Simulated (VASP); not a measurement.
# In2GaN3 (I-4m2) in VASP: notebook

The runs below take In2GaN3 through single point, with r2SCAN.

Everything below comes from runs of VASP 6.6.1. Logs are shortened: lines on timing, memory, paths and dates and some standing lists are left out, and cuts for length are marked.

## Step 1: The cell of the first run

The structure is tetragonal, space group I-4m2 (No. 119). The conventional cell has a = 3.402 Å, b = 3.402 Å, c = 14.605 Å, α = 90.00°, β = 90.00°, γ = 90.00°. Within 2.6 Å of Ga (site symmetry -4m2) lie 4 N at 1.99 Å. N (site symmetry 2mm) has 2 Ga at 1.99 Å and 2 In at 2.15 Å within 2.6 Å. Within 2.8 Å of N (site symmetry -4m2) lie 4 In at 2.15 Å. In (site symmetry 2mm) has 4 N at 2.15 Å within 2.8 Å.

## Step 2: Single point, r2SCAN

Input file POSCAR:

```
In2GaN3
1.0
   -1.7009427086      1.7009427086      7.3026299444
    1.7009427086     -1.7009427086      7.3026299444
    1.7009427086      1.7009427086     -7.3026299444
Ga N In
1 3 2
Direct
    0.0000000000      0.0000000000      0.0000000000
    0.4296274191      0.9296274191      0.5000000000
    0.7500000000      0.2500000000      0.5000000000
    0.0703725809      0.5703725809      0.5000000000
    0.3395418763      0.3395418763      0.0000000000
    0.6604581237      0.6604581237      0.0000000000
```

Input file INCAR.step1:

```
PREC = Accurate
ENCUT = 520
ISMEAR = -1
SIGMA = 0.02
LREAL = False
LASPH = True
NELM = 80
NBANDS = 36
GGA = PE
ALGO = Normal
EDIFF = 1E-4
LWAVE = True
LCHARG = False
```

Input file INCAR.step2:

```
PREC = Accurate
ENCUT = 520
EDIFF = 1E-6
ISMEAR = -1
SIGMA = 0.02
LREAL = False
LASPH = True
NELM = 80
ALGO = Normal
ISIF = 2
LWAVE = False
LCHARG = False
METAGGA = R2SCAN
LMIXTAU = True
NBANDS = 36
ISTART = 1
```

Input file KPOINTS:

```
regular mesh
0
Gamma
  8 8 8
```

Potentials or basis: VASP PAW PBE potentials, release 64 (Ga_d, N, In_d).

Started as:

```bash
$ cat potpaw_PBE.64/Ga_d/POTCAR potpaw_PBE.64/N/POTCAR potpaw_PBE.64/In_d/POTCAR > POTCAR
$ cp INCAR.step1 INCAR
$ mpirun -np 1 vasp_std > vasp.out
$ cp INCAR.step2 INCAR
$ mpirun -np 1 vasp_std > vasp.out
```

OUTCAR:

```text
PREC = Accurate
   ENCUT = 520
   EDIFF = 1E-6
   ISMEAR = -1
   LREAL = False
   LASPH = True
   NELM = 80
   ISIF = 2
   METAGGA = R2SCAN
   ISTART = 1

 ion  position               nearest neighbor table
   1  0.000  0.000  0.000-   4 1.99   2 1.99   4 1.99   2 1.99   5 3.36   6 3.36   6 3.36   6 3.36
                             5 3.36   5 3.36   6 3.36   5 3.36
   2  0.430  0.930  0.500-   1 1.99   1 1.99   5 2.15   5 2.15
   3  0.750  0.250  0.500-   5 2.15   6 2.15   5 2.15   6 2.15
   4  0.070  0.570  0.500-   1 1.99   1 1.99   6 2.15   6 2.15
   5  0.340  0.340  0.000-   3 2.15   3 2.15   2 2.15   2 2.15   1 3.36   1 3.36   1 3.36   1 3.36
                             6 3.55   6 3.55   6 3.55   6 3.55
   6  0.660  0.660  0.000-   3 2.15   3 2.15   4 2.15   4 2.15   1 3.36   1 3.36   1 3.36   1 3.36
                             5 3.55   5 3.55   5 3.55   5 3.55

  LATTYP: Found a body centered tetragonal cell.
 ALAT       =     3.4018854172
 C/A-ratio  =     4.2932838993

  Lattice vectors:

 A1 = (  -1.7009427086,   1.7009427086,   7.3026299444)
 A2 = (   1.7009427086,  -1.7009427086,   7.3026299444)
 A3 = (   1.7009427086,   1.7009427086,  -7.3026299444)

Analysis of symmetry for initial positions (statically):
=====================================================================
 Subroutine PRICEL returns:
 Original cell was already a primitive cell.

 Routine SETGRP: Setting up the symmetry group for a
 body centered tetragonal supercell.

 Subroutine GETGRP returns: Found  8 space group operations
 (whereof  8 operations were pure point group operations)
 out of a pool of 16 trial point group operations.

The static configuration has the point symmetry D_2d.

Analysis of symmetry for dynamics (positions and initial velocities):
=====================================================================
 Subroutine PRICEL returns:
 Original cell was already a primitive cell.

 Routine SETGRP: Setting up the symmetry group for a
 body centered tetragonal supercell.

 Subroutine GETGRP returns: Found  8 space group operations
 (whereof  8 operations were pure point group operations)
 out of a pool of 16 trial point group operations.

The dynamic configuration has the point symmetry D_2d.

 Subroutine INISYM returns: Found  8 space group operations
 (whereof  8 operations are pure point group operations),
[... 103 lines left out ...]
   NELM   =     80;   NELMIN=  2; NELMDL=  0     # of ELM steps
   EDIFF  = 0.1E-05   stopping-criterion for ELM
   LREAL  =      F    real-space projection
   EDIFFG = 0.1E-04   stopping-criterion for IOM
   NSW    =      0    number of steps for IOM
   IBRION =     -1    ionic relax: 0-MD 1-quasi-New 2-CG
   NFREE  =      0    steps in history (QN), initial steepest desc. (CG)
   ISIF   =      2    stress and relaxation
   ISYM   =      2    0-nonsym 1-usesym 2-fastsym
   POTIM  = 0.5000    time-step for ionic-motion
   TEBEG  =    0.0;   TEEND  =   0.0 temperature during run
   PSTRESS=    0.0 pullay stress
   NELECT =      54.0000    total number of electrons
   NUPDOWN=      -1.0000    fix difference up-down
   EMIN   =  10.00;   EMAX   =-10.00  energy-range for DOS
   EFERMI =   0.00;   METHOD = LEGACY
   ISMEAR =    -1;   SIGMA  =   0.02  broadening in eV -4-tet -1-fermi 0-gaus
   EFERMI_NEDOS =   21; number of points for ismear=-14 and -15
   IALGO  =     38    algorithm
   IMIX   =      4    mixing-type and parameters
     AMIX     =   0.40;   BMIX     =  1.00
     AMIX_MAG =   1.60;   BMIX_MAG =  1.00
  volume/ion in A,a.u.               =      14.09        95.05
  Fermi-wavevector in a.u.,A,eV,Ry     =   1.410046  2.664600 27.051497  1.988229
  Thomas-Fermi vector in A             =   2.532040
   LORBIT       =      0    0 simple, 1 ext, 2 COOP (PROOUT), +10 PAW based schemes
   METAGGA = R2SCAN    functional components
   LHFCALC =     F    Hartree Fock is set to
   AEXX    =    0.0000 exact exchange contribution
   IVDW    =     0    specifies the selected vdW correction
   LEPSILON=     F    determine dielectric tensor
   LRPA    =     F    only Hartree local field effects (RPA)
 non-spin polarized calculation
  energy-cutoff  :      520.00
  volume of cell :       84.51
 maximum number of plane-waves:      2294
 NGX is ok and might be reduce to    60
   NGX = 29   NGY = 29   NGZ = 29

 number of electron      54.0000005 magnetization

 Free energy of the ion-electron system (eV)
  ---------------------------------------------------
  ext. energy  EPLUGINS =         0.00000000
  ---------------------------------------------------
  free energy    TOTEN  =       -85.45680058 eV

  energy without entropy =      -85.45680008  energy(sigma->0) =      -85.45680033

 E-fermi :   6.2775     XC(G=0): -11.7952

 val. band max:        6.0956679559   @ k =   0.0000   0.0000   0.0000
 cond. band min:       6.4380850500   @ k =   0.0000   0.0000   0.0000
 fundamental gap:      0.3424170941
 Fermi energy:         6.2775086241

 k-point     1 :       0.0000    0.0000    0.0000
  band No.  band energies     occupation
      1      -9.8828      2.00000
      2      -9.5079      2.00000
      3      -9.4282      2.00000
      4      -7.9140      2.00000
      5      -7.9140      2.00000
      6      -7.8888      2.00000
[... 925 lines left out ...]
     35      15.3232      0.00000
     36      16.3969      0.00000

 [... further k-points ...]

------------------------ aborting loop because EDIFF is reached ----------------------------------------

  FORCE on cell =-STRESS in cart. coord.  units (eV):
  Direction    XX          YY          ZZ          XY          YZ          ZX
  --------------------------------------------------------------------------------------
  -------------------------------------------------------------------------------------
  Total        0.3210064      0.3210064      0.3009636      0.0000000      0.0000000      0.0000000
  in kB        6.0856313      6.0856313      5.7056604      0.0000000      0.0000000      0.0000000
  external PRESSURE =       5.9589744 kB  Pullay stress =       0.0000000 kB

 VOLUME and BASIS-vectors are now :
 -----------------------------------------------------------------------------
  energy-cutoff  :      520.00
  volume of cell :       84.51
      direct lattice vectors                 reciprocal lattice vectors
    -1.700942709  1.700942709  7.302629944     0.000000000  0.293954639  0.068468484
     1.700942709 -1.700942709  7.302629944     0.293954639  0.000000000  0.068468484
     1.700942709  1.700942709 -7.302629944     0.293954639  0.293954639  0.000000000

 POSITION                                       TOTAL-FORCE (eV/Angst)
 -----------------------------------------------------------------------------------
      0.00000      0.00000      0.00000        -0.000000     -0.000000      0.000000
      1.70094     -0.00000      6.27482         0.000000      0.000000     -0.022880
     -0.00000      1.70094      3.65131        -0.000000     -0.000000      0.000000
      1.70094      0.00000      1.02781        -0.000000     -0.000000      0.022880
      0.00000      0.00000      4.95910         0.000000      0.000000      0.007255
      0.00000      0.00000      9.64616         0.000000      0.000000     -0.007255
 -----------------------------------------------------------------------------------
    total drift:                               -0.000008      0.000008      0.000000

  FREE ENERGIE OF THE ION-ELECTRON SYSTEM (eV)
  ---------------------------------------------------
  free  energy   TOTEN  =       -85.4568005837 eV

  energy  without entropy=      -85.4568000763  energy(sigma->0) =      -85.45680033
```

OSZICAR.step1:

```text
N       E                     dE             d eps       ncg     rms          rms(c)
DAV:   1     0.570320977962E+03    0.57032E+03   -0.26057E+04  4528   0.234E+03
DAV:   2     0.586914490589E+02   -0.51163E+03   -0.49005E+03  4396   0.543E+02
DAV:   3    -0.332980340132E+02   -0.91989E+02   -0.89553E+02  4824   0.207E+02
DAV:   4    -0.397065754731E+02   -0.64085E+01   -0.63468E+01  5808   0.552E+01
DAV:   5    -0.398586849560E+02   -0.15211E+00   -0.15185E+00  5448   0.911E+00    0.168E+01
DAV:   6    -0.330867534913E+02    0.67719E+01   -0.21366E+01  7608   0.554E+01    0.103E+01
DAV:   7    -0.332814313981E+02   -0.19468E+00   -0.31171E+00  4744   0.116E+01    0.378E+00
DAV:   8    -0.332411886748E+02    0.40243E-01   -0.22820E-01  7080   0.447E+00    0.184E+00
DAV:   9    -0.332285154513E+02    0.12673E-01   -0.46682E-02  6732   0.339E+00    0.401E-01
DAV:  10    -0.332279888765E+02    0.52657E-03   -0.63857E-03  6780   0.906E-01    0.216E-01
DAV:  11    -0.332284812850E+02   -0.49241E-03   -0.19851E-03  6140   0.408E-01    0.972E-02
DAV:  12    -0.332285510821E+02   -0.69797E-04   -0.24464E-04  4140   0.126E-01
   1 F= -.33228551E+02 E0= -.33228446E+02  d E =-.210790E-03
```

Wall time 30 min (1 thread of Intel Xeon 6975P-C (Granite Rapids), shared host); peak memory 0.63 GiB.

What came out:

| Item | Value |
| --- | --- |
| Free energy | -85.4568 eV |
| Pressure | 0.6 GPa |
| Largest force | 0.023 eV/Å |
| Band gap on the k mesh | 0.34 eV |

Forces in eV/Å, atoms in the order of the input:
```
Ga   0.000  0.000  0.000
N    0.000  0.000 -0.023
N    0.000  0.000  0.000
N    0.000  0.000  0.023
In   0.000  0.000  0.007
In   0.000  0.000 -0.007
```

Caveat: semilocal functionals underestimate gaps, and a narrow one can read as zero; the PAW data sets were made with another functional, which shifts forces and pressure a little; spin-orbit coupling is left out, which moves the levels of the heavy elements. A k mesh can miss the band edges.

## Step 3: Single point, r2SCAN (13.66 Å³/atom)

This run uses another cell than the first one, of 13.66 Å³/atom.

POSCAR: that of step 2 with these lines changed.

```diff
@@ -2,5 +2,5 @@
 1.0
-   -1.7009427086      1.7009427086      7.3026299444
-    1.7009427086     -1.7009427086      7.3026299444
-    1.7009427086      1.7009427086     -7.3026299444
+   -1.6837602944      1.6837602944      7.2288609620
+    1.6837602944     -1.6837602944      7.2288609620
+    1.6837602944      1.6837602944     -7.2288609620
 Ga N In
```

Input file INCAR.step1:

```
  PREC = Accurate
  ENCUT = 520
  ISMEAR = -1
  SIGMA = 0.02
  LREAL = F
  LASPH = T
  NELM = 100
  NBANDS = 36
  GGA = PE
  ALGO = Normal
  EDIFF = 1E-4
  LWAVE = T
  LCHARG = F
```

Input file INCAR.step2:

```
  PREC = Accurate
  ENCUT = 520
  EDIFF = 1E-6
  ISMEAR = -1
  SIGMA = 0.02
  LREAL = F
  LASPH = T
  NELM = 100
  ALGO = Normal
  ISIF = 2
  LWAVE = F
  LCHARG = F
  METAGGA = R2SCAN
  LMIXTAU = T
  NBANDS = 36
  ISTART = 1
```

KPOINTS is that of step 2.

Potentials or basis: VASP PAW PBE potentials, release 64 (Ga_d, N, In_d).

Started as:

```bash
$ cat potpaw_PBE.64/Ga_d/POTCAR potpaw_PBE.64/N/POTCAR potpaw_PBE.64/In_d/POTCAR > POTCAR
$ cp INCAR.step1 INCAR
$ mpirun -np 1 vasp_std > vasp.out
$ cp INCAR.step2 INCAR
$ mpirun -np 1 vasp_std > vasp.out
```

Run time: 28 min. Hardware: 1 thread of Intel Xeon 6975P-C (Granite Rapids), shared host; peak memory 0.62 GiB.

Results (log left out):

| Property | Result |
| --- | --- |
| Free energy | -85.4056 eV |
| Pressure | 5.8 GPa |
| Largest force | 0.024 eV/Å |
| Band gap on the k mesh | 0.46 eV |

Forces on the atoms (eV/Å):
```
Ga   0.000  0.000  0.000
N    0.000  0.000  0.024
N    0.000  0.000  0.000
N    0.000  0.000 -0.024
In   0.000  0.000  0.016
In   0.000  0.000 -0.016
```

Stress tensor (GPa, compression positive):
```
5.72 0.00 0.00
0.00 5.72 0.00
0.00 0.00 5.81
```

Levels at points of the mesh, in eV from the valence-band top:
```
           k point  band 23  band 24  band 25  band 26  band 27  band 28  band 29  band 30  band 31  band 32
(0.00, 0.00, 0.00)    -1.70    -1.70    -0.29     0.00     0.00     0.46     3.98     4.00     6.66     7.10
(0.50, 0.00, 0.00)    -2.30    -1.69    -1.01    -0.78    -0.71     3.85     4.86     5.24     6.78     7.65
(0.50, 0.50, 0.00)    -3.24    -3.23    -3.21    -2.62    -2.51     3.34     4.91     5.34     6.73     7.32
(0.50, 0.50, 0.50)    -2.12    -0.91    -0.91    -0.53    -0.53     2.43     2.88     3.73     6.65     8.61
```

Caveat: the cell stands under pressure; semilocal functionals underestimate gaps, and a narrow one can read as zero; the PAW data sets were made with another functional, which shifts forces and pressure a little; spin-orbit coupling is left out, which moves the levels of the heavy elements.

## Step 4: Single point, r2SCAN

POSCAR: that of step 3 with these lines changed.

```diff
@@ -2,5 +2,5 @@
 1.0
-   -1.6837602944      1.6837602944      7.2288609620
-    1.6837602944     -1.6837602944      7.2288609620
-    1.6837602944      1.6837602944     -7.2288609620
+   -1.7009427086      1.7009427086      7.3026299444
+    1.7009427086     -1.7009427086      7.3026299444
+    1.7009427086      1.7009427086     -7.3026299444
 Ga N In
```

Input file INCAR.step1:

```
PREC = Accurate
ENCUT = 520
ISMEAR = -1
SIGMA = 0.02
LREAL = False
LASPH = True
NELM = 80
NBANDS = 36
GGA = PE
ALGO = Normal
EDIFF = 1E-4
LWAVE = True
LCHARG = False
```

Input file INCAR.step2:

```
PREC = Accurate
ENCUT = 520
EDIFF = 1E-6
ISMEAR = -1
SIGMA = 0.02
LREAL = False
LASPH = True
NELM = 80
ALGO = Normal
ISIF = 2
LWAVE = False
LCHARG = False
METAGGA = R2SCAN
LMIXTAU = True
NBANDS = 36
ISTART = 1
```

KPOINTS is that of step 3.

Started as:

```bash
$ cat potpaw_PBE.64/Ga_d/POTCAR potpaw_PBE.64/N/POTCAR potpaw_PBE.64/In_d/POTCAR > POTCAR
$ cp INCAR.step1 INCAR
$ mpirun -np 1 vasp_std > vasp.out
$ cp INCAR.step2 INCAR
$ mpirun -np 1 vasp_std > vasp.out
```

It took 28 min on 1 thread of Intel Xeon 6975P-C (Granite Rapids), shared host; peak memory 0.63 GiB.

The run converged. Its results:

* Free energy: -85.4568 eV
* Pressure: 0.6 GPa
* Largest force: 0.023 eV/Å
* Band gap on the k mesh: 0.34 eV

Forces in eV/Å, atoms in the order of the input:
```
Ga   0.000  0.000  0.000
N    0.000  0.000 -0.023
N    0.000  0.000  0.000
N    0.000  0.000  0.023
In   0.000  0.000  0.007
In   0.000  0.000 -0.007
```

Levels at points of the mesh, in eV from the valence-band top:
```tsv
k point	band 24	band 25	band 26	band 27	band 28	band 29	band 30	band 31
(0.00, 0.00, 0.00)	-1.62	-0.28	0.00	0.00	0.34	3.92	3.94	6.48
(0.50, 0.00, 0.00)	-1.63	-0.97	-0.74	-0.67	3.70	4.71	5.06	6.68
(0.50, 0.50, 0.00)	-3.10	-3.10	-2.51	-2.41	3.32	4.86	5.29	6.52
(0.50, 0.50, 0.50)	-0.88	-0.88	-0.51	-0.51	2.37	2.76	3.69	6.45
```

Caveat: semilocal functionals underestimate gaps, and a narrow one can read as zero; the PAW data sets were made with another functional, which shifts forces and pressure a little; spin-orbit coupling is left out, which moves the levels of the heavy elements.
